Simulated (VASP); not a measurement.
# GaN (P3m1) in VASP: notebook, part 2 of 2

VASP 6.6.1. Earlier steps stand in the parts before.

### 3 Single point, PBE

This run uses another cell than the first one, of 10.38 Å³/atom, 1.090 times its volume.

INCAR reads:

```
ALGO = Normal
EDIFF = 1E-7
ENCUT = 520
GGA = PE
ISIF = 2
ISMEAR = 0
LASPH = True
LCHARG = False
LREAL = False
LWAVE = False
NBANDS = 66
NELM = 60
PREC = Accurate
SIGMA = 0.05
```

KPOINTS reads:

```
k-points
0
Gamma
  13 13 3
```

POSCAR reads:

```
GaN
1.0
    2.1341311777     -2.1341311777      0.0000000000
    2.1341311777      0.0000000000     -2.1341311777
    9.1138749798      9.1138749798      9.1138749798
Ga N
6 6
Direct
    1.0000000000      0.0000000000      0.3512443141
    0.3333333333      0.3333333333      0.1951357301
    0.6666666667      0.6666666667      0.5073528982
    1.0000000000      1.0000000000      0.8195700663
    0.3333333333      0.3333333333      0.6634614823
    0.6666666667      0.6666666667      0.0390271460
    0.6666666667      0.6666666667      0.2731900221
    0.0000000000      0.0000000000      0.1170814380
    0.3333333333      0.3333333333      0.4292986062
    0.6666666667      0.6666666667      0.7415157743
    1.0000000000      1.0000000000      0.5854071902
    0.3333333333      0.3333333333      0.8976243584
```

Potentials or basis: VASP PAW PBE potentials, release 64 (Ga_d, N).

Started as:

```bash
> cat potpaw_PBE.64/Ga_d/POTCAR potpaw_PBE.64/N/POTCAR > POTCAR
> mpirun -np 1 vasp_std > vasp.out
```

OUTCAR:

```text
EDIFF = 1E-7
   ENCUT = 520
   GGA = PE
   ISIF = 2
   ISMEAR = 0
   LASPH = True
   LREAL = False
   NELM = 60
   PREC = Accurate

 ion  position               nearest neighbor table
   1  0.000  0.000  0.351-   7 2.13   7 2.13   7 2.13   9 2.13   9 2.13   9 2.13
   2  0.333  0.333  0.195-   7 2.13   7 2.13   7 2.13   8 2.13   8 2.13   8 2.13
   3  0.667  0.667  0.507-   9 2.13   9 2.13  11 2.13  11 2.13  11 2.13   9 2.13
   4  0.000  0.000  0.820-  10 2.13  10 2.13  10 2.13  12 2.13  12 2.13  12 2.13
   5  0.333  0.333  0.663-  10 2.13  10 2.13  10 2.13  11 2.13  11 2.13  11 2.13
   6  0.667  0.667  0.039-   8 2.13   8 2.13   8 2.13
   7  0.667  0.667  0.273-   1 2.13   2 2.13   2 2.13   1 2.13   1 2.13   2 2.13
   8  0.000  0.000  0.117-   6 2.13   6 2.13   6 2.13   2 2.13   2 2.13   2 2.13
   9  0.333  0.333  0.429-   3 2.13   3 2.13   3 2.13   1 2.13   1 2.13   1 2.13
  10  0.667  0.667  0.742-   5 2.13   5 2.13   4 2.13   4 2.13   4 2.13   5 2.13
  11  0.000  0.000  0.585-   3 2.13   3 2.13   3 2.13   5 2.13   5 2.13   5 2.13
  12  0.333  0.333  0.898-   4 2.13   4 2.13   4 2.13

  LATTYP: Found a hexagonal cell.
 ALAT       =     3.0181172554
 C/A-ratio  =     5.2303118743

  Lattice vectors:

 A1 = (  -2.1341311777,   0.0000000000,   2.1341311777)
 A2 = (   2.1341311777,  -2.1341311777,   0.0000000000)
 A3 = (   9.1138749798,   9.1138749798,   9.1138749798)

Analysis of symmetry for initial positions (statically):
=====================================================================
 Subroutine PRICEL returns:
 Original cell was already a primitive cell.

 Routine SETGRP: Setting up the symmetry group for a
 hexagonal supercell.

 Subroutine GETGRP returns: Found  6 space group operations
 (whereof  6 operations were pure point group operations)
 out of a pool of 24 trial point group operations.

The static configuration has the point symmetry C_3v.

Analysis of symmetry for dynamics (positions and initial velocities):
=====================================================================
 Subroutine PRICEL returns:
 Original cell was already a primitive cell.

 Routine SETGRP: Setting up the symmetry group for a
 hexagonal supercell.

 Subroutine GETGRP returns: Found  6 space group operations
 (whereof  6 operations were pure point group operations)
 out of a pool of 24 trial point group operations.

The dynamic configuration has the point symmetry C_3v.

 Subroutine INISYM returns: Found  6 space group operations
 (whereof  6 operations are pure point group operations),
 and found     1 'primitive' translations

----------------------------------------------------------------------------------------

                                     Primitive cell

  volume of cell :     124.5279

  direct lattice vectors                    reciprocal lattice vectors
     2.134131178 -2.134131178  0.000000000     0.156191586 -0.312383172  0.156191586
     2.134131178  0.000000000 -2.134131178     0.156191586  0.156191586 -0.312383172
     9.113874980  9.113874980  9.113874980     0.036574271  0.036574271  0.036574271

  length of vectors
     3.018117255  3.018117255 15.785694519     0.382589688  0.382589688  0.063348496

  position of ions in fractional coordinates (direct lattice)
     0.000000000  0.000000000  0.351244314
[... 82 lines left out ...]
   total plane-waves  NPLWV =  69120
   dimension x,y,z NGX =    24 NGY =   24 NGZ =  120
   dimension x,y,z NGXF=    48 NGYF=   48 NGZF=  240
   ions per type =               6   6
   NGX,Y,Z   is equivalent  to a cutoff of  13.22, 13.22, 12.64 a.u.
   NGXF,Y,Z  is equivalent  to a cutoff of  26.44, 26.44, 25.28 a.u.
 SYSTEM =  unknown system
   PREC   = accura    normal or accurate (medium, high low for compatibility)
   ISTART =      0    job   : 0-new  1-cont  2-samecut
   ICHARG =      2    charge: 1-file 2-atom 10-const
   ISPIN  =      1    spin polarized calculation?
   LNONCOLLINEAR =      F non collinear calculations
   LSORBIT =      F    spin-orbit coupling
   LASPH  =      T    aspherical Exc in radial PAW
   ENCUT  =  520.0 eV  38.22 Ry    6.18 a.u.   5.61  5.61 29.35*2*pi/ulx,y,z
   NELM   =     60;   NELMIN=  2; NELMDL= -5     # of ELM steps
   EDIFF  = 0.1E-06   stopping-criterion for ELM
   LREAL  =      F    real-space projection
   EDIFFG = 0.1E-05   stopping-criterion for IOM
   NSW    =      0    number of steps for IOM
   IBRION =     -1    ionic relax: 0-MD 1-quasi-New 2-CG
   NFREE  =      0    steps in history (QN), initial steepest desc. (CG)
   ISIF   =      2    stress and relaxation
   ISYM   =      2    0-nonsym 1-usesym 2-fastsym
   POTIM  = 0.5000    time-step for ionic-motion
   TEBEG  =    0.0;   TEEND  =   0.0 temperature during run
   PSTRESS=    0.0 pullay stress
   NELECT =     108.0000    total number of electrons
   NUPDOWN=      -1.0000    fix difference up-down
   EMIN   =  10.00;   EMAX   =-10.00  energy-range for DOS
   EFERMI =   0.00;   METHOD = LEGACY
   ISMEAR =     0;   SIGMA  =   0.05  broadening in eV -4-tet -1-fermi 0-gaus
   EFERMI_NEDOS =   21; number of points for ismear=-14 and -15
   IALGO  =     38    algorithm
   IMIX   =      4    mixing-type and parameters
     AMIX     =   0.40;   BMIX     =  1.00
     AMIX_MAG =   1.60;   BMIX_MAG =  1.00
  volume/ion in A,a.u.               =      10.38        70.03
  Fermi-wavevector in a.u.,A,eV,Ry     =   1.561207  2.950254 33.162407  2.437368
  Thomas-Fermi vector in A             =   2.664306
   LORBIT       =      0    0 simple, 1 ext, 2 COOP (PROOUT), +10 PAW based schemes
   GGA     = PE    functional components
   LHFCALC =     F    Hartree Fock is set to
   AEXX    =    0.0000 exact exchange contribution
   IVDW    =     0    specifies the selected vdW correction
   LEPSILON=     F    determine dielectric tensor
   LRPA    =     F    only Hartree local field effects (RPA)
 non-spin polarized calculation
 Gauss-broadening in eV      SIGMA  =   0.05
  energy-cutoff  :      520.00
  volume of cell :      124.53
 maximum number of plane-waves:      3407
   NGX = 11   NGY = 11   NGZ = 59

 number of electron     107.9999986 magnetization

 Free energy of the ion-electron system (eV)
  ---------------------------------------------------
  ext. energy  EPLUGINS =         0.00000000
  ---------------------------------------------------
  free energy    TOTEN  =       -64.83586755 eV

  energy without entropy =      -64.83228595  energy(sigma->0) =      -64.83407675

 E-fermi :   7.5498     XC(G=0): -12.5051

 val. band max:        7.5221737991   @ k =  -0.4615   0.1538   0.0000
 cond. band min:       7.5526286891   @ k =  -0.4615   0.1538   0.3333
 fundamental gap:      0.0304548901
 Fermi energy:         7.5498297241

 k-point     1 :       0.0000    0.0000    0.0000
  band No.  band energies     occupation
      1     -10.5273      2.00000
      2      -9.9025      2.00000
      3      -9.3648      2.00000
      4      -8.6158      2.00000
      5      -7.9574      2.00000
      6      -7.9266      2.00000
[... 1645 lines left out ...]
     65      15.9713      0.00000
     66      16.1437      0.00000

 [... further k-points ...]

------------------------ aborting loop because EDIFF is reached ----------------------------------------

  FORCE on cell =-STRESS in cart. coord.  units (eV):
  Direction    XX          YY          ZZ          XY          YZ          ZX
  --------------------------------------------------------------------------------------
  -------------------------------------------------------------------------------------
  Total       -0.3710014     -0.3710014     -0.3710014     -2.7787624     -2.7787624     -2.7787624
  in kB       -4.7733100     -4.7733100     -4.7733100    -35.7515977    -35.7515977    -35.7515977
  external PRESSURE =      -4.7733100 kB  Pullay stress =       0.0000000 kB

 VOLUME and BASIS-vectors are now :
 -----------------------------------------------------------------------------
  energy-cutoff  :      520.00
  volume of cell :      124.53
      direct lattice vectors                 reciprocal lattice vectors
     2.134131178 -2.134131178  0.000000000     0.156191586 -0.312383172  0.156191586
     2.134131178  0.000000000 -2.134131178     0.156191586  0.156191586 -0.312383172
     9.113874980  9.113874980  9.113874980     0.036574271  0.036574271  0.036574271

 POSITION                                       TOTAL-FORCE (eV/Angst)
 -----------------------------------------------------------------------------------
      3.20120      3.20120      3.20120         0.283464      0.283464      0.283464
      3.20120      1.06707      1.06707         0.478422      0.478422      0.478422
      7.46946      3.20120      3.20120         0.182977      0.182977      0.182977
      7.46946      7.46946      7.46946         1.227919      1.227919      1.227919
      7.46946      5.33533      5.33533         0.129550      0.129550      0.129550
      3.20120     -1.06707     -1.06707        -1.105393     -1.105393     -1.105393
      5.33533      1.06707      1.06707        -0.335208     -0.335208     -0.335208
      1.06707      1.06707      1.06707        -0.550709     -0.550709     -0.550709
      5.33533      3.20120      3.20120        -0.210511     -0.210511     -0.210511
      9.60359      5.33533      5.33533        -0.245373     -0.245373     -0.245373
      5.33533      5.33533      5.33533        -0.182794     -0.182794     -0.182794
      9.60359      7.46946      7.46946         0.327657      0.327657      0.327657
 -----------------------------------------------------------------------------------
    total drift:                               -0.000041     -0.000042     -0.000042

  FREE ENERGIE OF THE ION-ELECTRON SYSTEM (eV)
  ---------------------------------------------------
  free  energy   TOTEN  =       -64.8358675469 eV

  energy  without entropy=      -64.8322859465  energy(sigma->0) =      -64.83407675
```

Wall time 29 min (1 thread of AMD EPYC, shared host); peak memory 0.42 GiB.

What came out:

- Free energy: -64.8359 eV
- Pressure: -0.5 GPa
- Largest force: 2.127 eV/Å
- Band gap on the k mesh: zero (band 54 reaches 7.98 eV, above the bottom of band 55 at 7.11 eV)

Forces on the atoms (eV/Å):
```
Ga   0.283  0.283  0.283
Ga   0.478  0.478  0.478
Ga   0.183  0.183  0.183
Ga   1.228  1.228  1.228
Ga   0.130  0.130  0.130
Ga  -1.105 -1.105 -1.105
N   -0.335 -0.335 -0.335
N   -0.551 -0.551 -0.551
N   -0.211 -0.211 -0.211
N   -0.245 -0.245 -0.245
N   -0.183 -0.183 -0.183
N    0.328  0.328  0.328
```

Stress tensor (GPa, compression positive):
```
-0.48 -3.58 -3.58
-3.58 -0.48 -3.58
-3.58 -3.58 -0.48
```

Caveat: forces of over 1 eV/Å act on the atoms, so gaps and moduli don't describe the material at rest.

### 4 Single point, PBE

This run uses another cell than the first one, of 10.71 Å³/atom, 1.124 times its volume.

INCAR reads:

```
  ALGO = Normal
  EDIFF = 1E-7
  ENCUT = 520
  GGA = PE
  ISIF = 2
  ISMEAR = 0
  LASPH = True
  LCHARG = False
  LREAL = False
  LWAVE = False
  NBANDS = 66
  NELM = 60
  PREC = Accurate
  SIGMA = 0.05
```

KPOINTS is that of step 3.

POSCAR reads:

```
GaN
1.0
    2.1341311777     -2.1341311777      0.0000000000
    2.1341311777      0.0000000000     -2.1341311777
    9.4025501144      9.4025501144      9.4025501144
Ga N
6 6
Direct
    1.0000000000      0.0000000000      0.3404604844
    0.3333333333      0.3333333333      0.1891447136
    0.6666666667      0.6666666667      0.4917762552
    1.0000000000      1.0000000000      0.7944077969
    0.3333333333      0.3333333333      0.6430920261
    0.6666666667      0.6666666667      0.0378289427
    0.6666666667      0.6666666667      0.2648025990
    0.0000000000      0.0000000000      0.1134868281
    0.3333333333      0.3333333333      0.4161183698
    0.6666666667      0.6666666667      0.7187499115
    1.0000000000      1.0000000000      0.5674341407
    0.3333333333      0.3333333333      0.8700656823
```

Potentials or basis: VASP PAW PBE potentials, release 64 (Ga_d, N).

Started as:

```bash
> cat potpaw_PBE.64/Ga_d/POTCAR potpaw_PBE.64/N/POTCAR > POTCAR
> mpirun -np 1 vasp_std > vasp.out
```

OUTCAR:

```text
EDIFF = 1E-7
   ENCUT = 520
   GGA = PE
   ISIF = 2
   ISMEAR = 0
   LASPH = True
   LREAL = False
   NELM = 60
   PREC = Accurate

 ion  position               nearest neighbor table
   1  0.000  0.000  0.340-   7 2.13   9 2.13   7 2.13   7 2.13   9 2.13   9 2.13
   2  0.333  0.333  0.189-   7 2.13   7 2.13   7 2.13   8 2.13   8 2.13   8 2.13
   3  0.667  0.667  0.492-   9 2.13   9 2.13   9 2.13  11 2.13  11 2.13  11 2.13
   4  0.000  0.000  0.794-  12 2.13  10 2.13  12 2.13  12 2.13  10 2.13  10 2.13
   5  0.333  0.333  0.643-  11 2.13  10 2.13  10 2.13  11 2.13  11 2.13  10 2.13
   6  0.667  0.667  0.038-   8 2.13   8 2.13   8 2.13
   7  0.667  0.667  0.265-   2 2.13   2 2.13   1 2.13   1 2.13   1 2.13   2 2.13
   8  0.000  0.000  0.113-   6 2.13   6 2.13   6 2.13   2 2.13   2 2.13   2 2.13
   9  0.333  0.333  0.416-   3 2.13   3 2.13   1 2.13   1 2.13   1 2.13   3 2.13
  10  0.667  0.667  0.719-   5 2.13   5 2.13   4 2.13   4 2.13   4 2.13   5 2.13
  11  0.000  0.000  0.567-   5 2.13   5 2.13   5 2.13   3 2.13   3 2.13   3 2.13
  12  0.333  0.333  0.870-   4 2.13   4 2.13   4 2.13

  LATTYP: Found a hexagonal cell.
[... 1865 lines left out ...]

 [... further k-points ...]

------------------------ aborting loop because EDIFF is reached ----------------------------------------

  FORCE on cell =-STRESS in cart. coord.  units (eV):
  Direction    XX          YY          ZZ          XY          YZ          ZX
  --------------------------------------------------------------------------------------
  -------------------------------------------------------------------------------------
  Total        0.3346291      0.3346291      0.3346291     -1.7559014     -1.7559014     -1.7559014
  in kB        4.1731608      4.1731608      4.1731608    -21.8978545    -21.8978545    -21.8978545
  external PRESSURE =       4.1731608 kB  Pullay stress =       0.0000000 kB

 VOLUME and BASIS-vectors are now :
 -----------------------------------------------------------------------------
  energy-cutoff  :      520.00
  volume of cell :      128.47
      direct lattice vectors                 reciprocal lattice vectors
     2.134131178 -2.134131178  0.000000000     0.156191586 -0.312383172  0.156191586
     2.134131178  0.000000000 -2.134131178     0.156191586  0.156191586 -0.312383172
     9.402550114  9.402550114  9.402550114     0.035451375  0.035451375  0.035451375

 POSITION                                       TOTAL-FORCE (eV/Angst)
 -----------------------------------------------------------------------------------
      3.20120      3.20120      3.20120         0.236058      0.236058      0.236058
      3.20120      1.06707      1.06707         0.363452      0.363452      0.363452
      7.46946      3.20120      3.20120         0.154026      0.154026      0.154026
      7.46946      7.46946      7.46946         1.338008      1.338008      1.338008
      7.46946      5.33533      5.33533         0.112752      0.112752      0.112752
      3.20120     -1.06707     -1.06707        -0.690152     -0.690152     -0.690152
      5.33533      1.06707      1.06707        -0.261047     -0.261047     -0.261047
      1.06707      1.06707      1.06707        -0.261935     -0.261935     -0.261935
      5.33533      3.20120      3.20120        -0.172692     -0.172692     -0.172692
      9.60359      5.33533      5.33533        -0.346575     -0.346575     -0.346575
      5.33533      5.33533      5.33533        -0.178140     -0.178140     -0.178140
      9.60359      7.46946      7.46946        -0.293757     -0.293757     -0.293757
 -----------------------------------------------------------------------------------
    total drift:                               -0.000365     -0.000366     -0.000366

  FREE ENERGIE OF THE ION-ELECTRON SYSTEM (eV)
  ---------------------------------------------------
  free  energy   TOTEN  =       -63.9932573604 eV

  energy  without entropy=      -63.9858938973  energy(sigma->0) =      -63.98957563
```

OSZICAR:

```text
N       E                     dE             d eps       ncg     rms          rms(c)
DAV:   1     0.140481145866E+04    0.14048E+04   -0.45949E+04  8210   0.312E+03
DAV:   2     0.253825459555E+03   -0.11510E+04   -0.10942E+04  7392   0.829E+02
DAV:   3    -0.420884302326E+02   -0.29591E+03   -0.28179E+03  8940   0.261E+02
[... 12 lines left out ...]
DAV:  16    -0.639932485379E+02   -0.12792E-04   -0.20863E-04  9216   0.225E-01    0.102E-02
DAV:  17    -0.639932548733E+02   -0.63354E-05   -0.70447E-05  9952   0.107E-01    0.589E-03
DAV:  18    -0.639932566489E+02   -0.17756E-05   -0.27949E-05  9720   0.480E-02    0.350E-03
DAV:  19    -0.639932571759E+02   -0.52703E-06   -0.76713E-06  9920   0.311E-02    0.277E-03
DAV:  20    -0.639932573789E+02   -0.20296E-06   -0.24092E-06  8816   0.162E-02    0.112E-03
DAV:  21    -0.639932573604E+02    0.18452E-07   -0.55211E-07  7144   0.611E-03
   1 F= -.63993257E+02 E0= -.63989576E+02  d E =-.736346E-02
```

stdout:

```text
POSCAR found type information on POSCAR GaN
 POSCAR found :  2 types and      12 ions
 scaLAPACK will be used
 LDA part: xc-table for (Slater+PW92), standard interpolation
 POSCAR, INCAR and KPOINTS ok, starting setup
 FFT: planning ... GRIDC
 FFT: planning ... GRID_SOFT
 FFT: planning ... GRID
 WAVECAR not read
 entering main loop
```

Run time: 29 min. Hardware: 1 thread of AMD EPYC, shared host; peak memory 0.44 GiB.

Results:

```
Free energy            : -63.9933 eV
Pressure               : 0.4 GPa
Largest force          : 2.317 eV/Å
Band gap on the k mesh : zero (band 54 reaches 7.64 eV, above the bottom of band 55 at 6.74 eV)
```

Forces on the atoms (eV/Å):
```
Ga   0.236  0.236  0.236
Ga   0.363  0.363  0.363
Ga   0.154  0.154  0.154
Ga   1.338  1.338  1.338
Ga   0.113  0.113  0.113
Ga  -0.690 -0.690 -0.690
N   -0.261 -0.261 -0.261
N   -0.262 -0.262 -0.262
N   -0.173 -0.173 -0.173
N   -0.347 -0.347 -0.347
N   -0.178 -0.178 -0.178
N   -0.294 -0.294 -0.294
```

Stress tensor (GPa, compression positive):
```
 0.42 -2.19 -2.19
-2.19  0.42 -2.19
-2.19 -2.19  0.42
```

Caveat: forces of over 1 eV/Å act on the atoms, so gaps and moduli don't describe the material at rest.

### 5 Summary

| cell | gap on the mesh (eV) | pressure (GPa) | largest force (eV/Å) |
| --- | --- | --- | --- |
| a = 3.018, b = 3.018, c = 14.486 Å, angles 90.0, 90.0, 60.0°, 12 atoms | 0.23 | 6.8 | 4.06 |
| a = 3.018, b = 3.018, c = 15.786 Å, angles 90.0, 90.0, 60.0°, 12 atoms | none | -0.5 | 2.13 |
| a = 3.018, b = 3.018, c = 16.286 Å, angles 90.0, 90.0, 60.0°, 12 atoms | none | 0.4 | 2.32 |

Alike in all rows: task single point; level PBE; potentials or basis VASP PAW PBE potentials, release 64 (Ga_d, N); no spin polarisation; k mesh 13 × 13 × 3; cutoff (eV) 520; smearing gaussian 0.05 eV.

Caveats: forces of over 1 eV/Å act on the atoms, so gaps and moduli don't describe the material at rest.

Absolute energies hang on the potentials; compare differences alone.
